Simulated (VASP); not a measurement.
# AlFe (Pm-3m) in VASP: single point with PBE

Aim: the single point of AlFe with PBE.

Everything below comes from runs of VASP 6.6.1. Logs are shortened: lines on timing, memory, paths and dates and some standing lists are left out, and cuts for length are marked.

### 1 The cell of the first run

The structure is cubic, space group Pm-3m (No. 221). Conventional cell: a = 2.910 Å, b = 2.910 Å, c = 2.910 Å, α = 90.00°, β = 90.00°, γ = 90.00°. Fe (site symmetry m-3m) has 8 Al at 2.52 Å and 6 Fe at 2.91 Å within 3.3 Å. Within 3.3 Å of Al (site symmetry m-3m) lie 8 Fe at 2.52 Å and 6 Al at 2.91 Å.

### 2 Single point, PBE, collinear spin, antiferromagnetic start

INCAR reads:

```
ALGO = Normal
EDIFF = 1E-6
ENCUT = 600
GGA = PE
GGA_COMPAT = F
ISIF = 2
ISMEAR = -1
ISPIN = 2
LASPH = T
LCHARG = F
LMAXMIX = 4
LORBIT = 11
LREAL = F
LWAVE = F
MAGMOM = 1 -1 0 0
NBANDS = 23
NELM = 200
PREC = Accurate
SIGMA = 0.05
```

KPOINTS reads:

```
k-points
0
Gamma
  4 4 4
```

POSCAR reads:

```
AlFe
1.0
    0.0000000000      2.9100000000      2.9100000000
    2.9100000000      0.0000000000      2.9100000000
    2.9100000000      2.9100000000      0.0000000000
Fe Al
2 2
Direct
    0.0000000000      0.0000000000      0.0000000000
    0.5000000000      0.5000000000      0.5000000000
    0.2500000000      0.2500000000      0.2500000000
    0.7500000000      0.7500000000      0.7500000000
```

Potentials or basis: VASP PAW PBE potentials, release 64 (Fe, Al).

Launch:

```
cat potpaw_PBE.64/Fe/POTCAR potpaw_PBE.64/Al/POTCAR > POTCAR
mpirun -np 1 vasp_std > vasp.out
```

OUTCAR:

```text
EDIFF = 1E-6
   ENCUT = 600
   GGA = PE
   ISIF = 2
   ISMEAR = -1
   ISPIN = 2
   LASPH = T
   LORBIT = 11
   LREAL = F
   NELM = 200
   PREC = Accurate

 ion  position               nearest neighbor table
   1  0.000  0.000  0.000-   4 2.52   4 2.52   4 2.52   3 2.52   4 2.52   3 2.52   3 2.52   3 2.52
                             2 2.91   2 2.91   2 2.91   2 2.91   2 2.91   2 2.91
   2  0.500  0.500  0.500-   3 2.52   3 2.52   3 2.52   3 2.52   4 2.52   4 2.52   4 2.52   4 2.52
                             1 2.91   1 2.91   1 2.91   1 2.91   1 2.91   1 2.91
   3  0.250  0.250  0.250-   1 2.52   1 2.52   1 2.52   1 2.52   2 2.52   2 2.52   2 2.52   2 2.52
                             4 2.91   4 2.91   4 2.91   4 2.91   4 2.91   4 2.91
   4  0.750  0.750  0.750-   2 2.52   2 2.52   2 2.52   1 2.52   2 2.52   1 2.52   1 2.52   1 2.52
                             3 2.91   3 2.91   3 2.91   3 2.91   3 2.91   3 2.91

  LATTYP: Found a face centered cubic cell.
 ALAT       =     5.8200000000

  Lattice vectors:

 A1 = (   0.0000000000,   2.9100000000,   2.9100000000)
 A2 = (   2.9100000000,   0.0000000000,   2.9100000000)
 A3 = (   2.9100000000,   2.9100000000,   0.0000000000)

Analysis of symmetry for initial positions (statically):
=====================================================================
 Subroutine PRICEL returns following result:

  LATTYP: Found a simple cubic cell.
 ALAT       =     2.9100000000
[... 12 lines left out ...]
 Subroutine GETGRP returns: Found 48 space group operations
 (whereof 48 operations were pure point group operations)
 out of a pool of 48 trial point group operations.

The static configuration has the point symmetry O_h .

Analysis of symmetry for dynamics (positions and initial velocities):
=====================================================================
 Subroutine PRICEL returns following result:

  LATTYP: Found a simple cubic cell.
 ALAT       =     2.9100000000
[... 12 lines left out ...]
 Subroutine GETGRP returns: Found 48 space group operations
 (whereof 48 operations were pure point group operations)
 out of a pool of 48 trial point group operations.

The dynamic configuration has the point symmetry O_h .

Analysis of structural, dynamic, and magnetic symmetry:
=====================================================================
 Subroutine PRICEL returns following result:

  LATTYP: Found a simple cubic cell.
 ALAT       =     2.9100000000
[... 12 lines left out ...]
 Subroutine GETGRP returns: Found 48 space group operations
 (whereof 48 operations were pure point group operations)
 out of a pool of 48 trial point group operations.

The overall configuration has the point symmetry O_h .

 Subroutine INISYM returns: Found 48 space group operations
 (whereof 48 operations are pure point group operations),
 and found     2 'primitive' translations

----------------------------------------------------------------------------------------

                                     Primitive cell

  volume of cell :      24.6422

  direct lattice vectors                    reciprocal lattice vectors
    -2.910000000  0.000000000  0.000000000    -0.343642612  0.000000000  0.000000000
     0.000000000  0.000000000  2.910000000     0.000000000  0.000000000  0.343642612
     0.000000000  2.910000000  0.000000000     0.000000000  0.343642612  0.000000000

  length of vectors
     2.910000000  2.910000000  2.910000000     0.343642612  0.343642612  0.343642612

  position of ions in fractional coordinates (direct lattice)
     0.000000000  0.000000000  0.000000000
     0.500000000  0.500000000  0.500000000

  ion indices of the primitive-cell ions
   primitive index   ion index
                 1           1
                 2           3

----------------------------------------------------------------------------------------

 KPOINTS: k-points

Automatic generation of k-mesh.
 Grid dimensions read from file:
 generate k-points for:    4    4    4

 Generating k-lattice:

  Cartesian coordinates                     Fractional coordinates (reciprocal lattice)
    -0.042955326  0.042955326  0.042955326     0.250000000  0.000000000  0.000000000
     0.042955326 -0.042955326  0.042955326     0.000000000  0.250000000  0.000000000
     0.042955326  0.042955326 -0.042955326     0.000000000  0.000000000  0.250000000

  Length of vectors
     0.074400808  0.074400808  0.074400808

  Shift w.r.t. Gamma in fractional coordinates (k-lattice)
     0.000000000  0.000000000  0.000000000

 Subroutine IBZKPT returns following result:
 ===========================================

 Found      8 irreducible k-points:

 Following reciprocal coordinates:
            Coordinates               Weight
  0.000000  0.000000  0.000000      1.000000
  0.250000  0.000000  0.000000      8.000000
  0.500000  0.000000  0.000000      4.000000
  0.250000  0.250000  0.000000      6.000000
  0.500000  0.250000  0.000000     24.000000
 -0.250000  0.250000  0.000000     12.000000
  0.500000  0.500000  0.000000      3.000000
 -0.250000  0.500000  0.250000      6.000000
   k-points           NKPTS =      8   k-points in BZ     NKDIM =      8   number of bands    NBANDS=     23
   number of dos      NEDOS =    301   number of ions     NIONS =      4
   total plane-waves  NPLWV =  46656
   dimension x,y,z NGX =    36 NGY =   36 NGZ =   36
   dimension x,y,z NGXF=    72 NGYF=   72 NGZF=   72
   ions per type =               2   2
   NGX,Y,Z   is equivalent  to a cutoff of  14.54, 14.54, 14.54 a.u.
   NGXF,Y,Z  is equivalent  to a cutoff of  29.09, 29.09, 29.09 a.u.
 SYSTEM =  unknown system
   PREC   = accura    normal or accurate (medium, high low for compatibility)
   ISTART =      0    job   : 0-new  1-cont  2-samecut
   ICHARG =      2    charge: 1-file 2-atom 10-const
   ISPIN  =      2    spin polarized calculation?
   LNONCOLLINEAR =      F non collinear calculations
   LSORBIT =      F    spin-orbit coupling
   LASPH  =      T    aspherical Exc in radial PAW
   ENCUT  =  600.0 eV  44.10 Ry    6.64 a.u.   8.22  8.22  8.22*2*pi/ulx,y,z
   NELM   =    200;   NELMIN=  2; NELMDL= -5     # of ELM steps
   EDIFF  = 0.1E-05   stopping-criterion for ELM
   LREAL  =      F    real-space projection
   EDIFFG = 0.1E-04   stopping-criterion for IOM
   NSW    =      0    number of steps for IOM
   IBRION =     -1    ionic relax: 0-MD 1-quasi-New 2-CG
   NFREE  =      0    steps in history (QN), initial steepest desc. (CG)
   ISIF   =      2    stress and relaxation
   ISYM   =      2    0-nonsym 1-usesym 2-fastsym
   POTIM  = 0.5000    time-step for ionic-motion
   TEBEG  =    0.0;   TEEND  =   0.0 temperature during run
   PSTRESS=    0.0 pullay stress
   NELECT =      22.0000    total number of electrons
   NUPDOWN=      -1.0000    fix difference up-down
   EMIN   =  10.00;   EMAX   =-10.00  energy-range for DOS
   EFERMI =   0.00;   METHOD = LEGACY
   ISMEAR =    -1;   SIGMA  =   0.05  broadening in eV -4-tet -1-fermi 0-gaus
   EFERMI_NEDOS =   21; number of points for ismear=-14 and -15
   IALGO  =     38    algorithm
   IMIX   =      4    mixing-type and parameters
     AMIX     =   0.40;   BMIX     =  1.00
     AMIX_MAG =   1.60;   BMIX_MAG =  1.00
  volume/ion in A,a.u.               =      12.32        83.15
  Fermi-wavevector in a.u.,A,eV,Ry     =   1.251160  2.364349 21.298567  1.565401
  Thomas-Fermi vector in A             =   2.385120
   LORBIT       =     11    0 simple, 1 ext, 2 COOP (PROOUT), +10 PAW based schemes
   GGA     = PE    functional components
   LHFCALC =     F    Hartree Fock is set to
   AEXX    =    0.0000 exact exchange contribution
   IVDW    =     0    specifies the selected vdW correction
   LEPSILON=     F    determine dielectric tensor
   LRPA    =     F    only Hartree local field effects (RPA)
 spin polarized calculation
  energy-cutoff  :      600.00
  volume of cell :       49.28
 maximum number of plane-waves:      1676
 NGX is ok and might be reduce to    36

 number of electron      21.9999996 magnetization      -0.0000000

 number of electron      21.9999996 magnetization       0.0000000

 Free energy of the ion-electron system (eV)
  ---------------------------------------------------
  ext. energy  EPLUGINS =         0.00000000
  ---------------------------------------------------
  free energy    TOTEN  =       -25.18868283 eV

  energy without entropy =      -25.14033232  energy(sigma->0) =      -25.16450758

 E-fermi :   7.5993     XC(G=0): -11.9680

 val. band max:        7.5407305205   @ k =   0.5000   0.2500   0.0000
 cond. band min:       7.6412573454   @ k =   0.2500   0.0000   0.0000
 fundamental gap:      0.1005268249
 Fermi energy:         7.5992527094

 spin component 1

 k-point     1 :       0.0000    0.0000    0.0000
  band No.  band energies     occupation
      1      -2.5615      1.00000
      2       4.3871      1.00000
      3       4.3871      1.00000
      4       4.3871      1.00000
      5       5.4751      1.00000
      6       5.4751      1.00000
[... 197 lines left out ...]
     22      20.1328      0.00000
     23      20.2826      0.00000
 Fermi energy:         7.5992527094

 spin component 2

 k-point     1 :       0.0000    0.0000    0.0000
  band No.  band energies     occupation
      1      -2.5615      1.00000
      2       4.3871      1.00000
      3       4.3871      1.00000
      4       4.3871      1.00000
      5       5.4751      1.00000
      6       5.4751      1.00000
[... 197 lines left out ...]
     22      20.1327      0.00000
     23      20.2826      0.00000

------------------------ aborting loop because EDIFF is reached ----------------------------------------

  FORCE on cell =-STRESS in cart. coord.  units (eV):
  Direction    XX          YY          ZZ          XY          YZ          ZX
  --------------------------------------------------------------------------------------
  -------------------------------------------------------------------------------------
  Total       -2.0091007     -2.0091007     -2.0091007     -0.0000000      0.0000000      0.0000000
  in kB      -65.3135539    -65.3135539    -65.3135539     -0.0000000      0.0000000      0.0000000
  external PRESSURE =     -65.3135539 kB  Pullay stress =       0.0000000 kB

 VOLUME and BASIS-vectors are now :
 -----------------------------------------------------------------------------
  energy-cutoff  :      600.00
  volume of cell :       49.28
      direct lattice vectors                 reciprocal lattice vectors
     0.000000000  2.910000000  2.910000000    -0.171821306  0.171821306  0.171821306
     2.910000000  0.000000000  2.910000000     0.171821306 -0.171821306  0.171821306
     2.910000000  2.910000000  0.000000000     0.171821306  0.171821306 -0.171821306

 POSITION                                       TOTAL-FORCE (eV/Angst)
 -----------------------------------------------------------------------------------
      0.00000      0.00000      0.00000         0.000000      0.000000      0.000000
      2.91000      2.91000      2.91000        -0.000000      0.000000     -0.000000
      1.45500      1.45500      1.45500        -0.000000     -0.000000     -0.000000
      4.36500      4.36500      4.36500         0.000000      0.000000      0.000000
 -----------------------------------------------------------------------------------
    total drift:                               -0.000000      0.000000      0.000000

  FREE ENERGIE OF THE ION-ELECTRON SYSTEM (eV)
  ---------------------------------------------------
  free  energy   TOTEN  =       -25.1886828348 eV

  energy  without entropy=      -25.1403323207  energy(sigma->0) =      -25.16450758

 total charge

# of ion       s       p       d       tot
------------------------------------------
    1        0.412   0.460   6.481   7.353
    2        0.412   0.460   6.481   7.353
    3        0.396   0.421   0.000   0.817
    4        0.396   0.421   0.000   0.817
--------------------------------------------------
tot          1.615   1.762  12.963  16.340

 magnetization (x)

# of ion       s       p       d       tot
------------------------------------------
    1        0.009   0.018   0.392   0.418
    2       -0.009  -0.018  -0.392  -0.418
    3        0.000   0.000   0.000   0.000
    4        0.000   0.000   0.000   0.000
--------------------------------------------------
tot          0.000   0.000  -0.000  -0.000
```

Wall time 60 s (1 thread of Intel Xeon 8481C, shared host); peak memory 0.23 GiB.

What came out:

| Item | Value |
| --- | --- |
| Free energy | -25.1887 eV |
| Pressure | -6.5 GPa |
| Band gap on the k mesh | zero (filled and empty bands overlap) |
| Net moment | 0.00 μB per cell |
| Site moments | Fe +0.42, -0.42; Al +0.00 μB |
| Valence electrons inside the program's atomic spheres | Fe 7.35; Al 0.82 |

Caveat: the k points lie up to 0.47 Å⁻¹ apart, too coarse for converged energies and pressures of a metal; the antiferromagnetic order is the one typed at the start, and another may lie lower.

The gap in the log of VASP goes by the Fermi energy; the results here count the filled bands.